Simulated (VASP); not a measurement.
N, 1 atom in the cell. The structure is cubic, space group Fm-3m (No. 225). Conventional cell: a = 3.147 Å, b = 3.147 Å, c = 3.147 Å, α = 90.00°, β = 90.00°, γ = 90.00°. N (site symmetry m-3m) has 12 N at 2.23 Å within 2.9 Å.  This cell differs from its parent crystal: volume scaled by 1.025.

* Program: VASP 6.6.1
* Task: electric field gradients
* Functional: PBE
* Potentials or basis: VASP PAW PBE potentials, release 64 (N)
* Cutoff: 520 eV
* k mesh: 20 × 20 × 20
* Occupations: fermi-dirac, width 0.05 eV
* Spin: no spin polarisation
* Dipole correction: no
* Further INCAR settings: ALGO = Normal; EDIFF = 1e-08; NBANDS = 8

Potentials or basis: VASP PAW PBE potentials, release 64 (N).

Run with:

```bash
$ cat potpaw_PBE.64/N/POTCAR > POTCAR
$ mpirun -np 1 vasp_std > vasp.out
```

Hardware: 1 thread of Intel(R) Xeon(R) Platinum 8488C (Sapphire Rapids) (shared host).

Problem. Estimate the wall time of this run.

Solution. It took 14 s on 1 thread of Intel(R) Xeon(R) Platinum 8488C (Sapphire Rapids) (shared host), peak memory 0.12 GiB. Counts: scf iterations 12, k points 256.
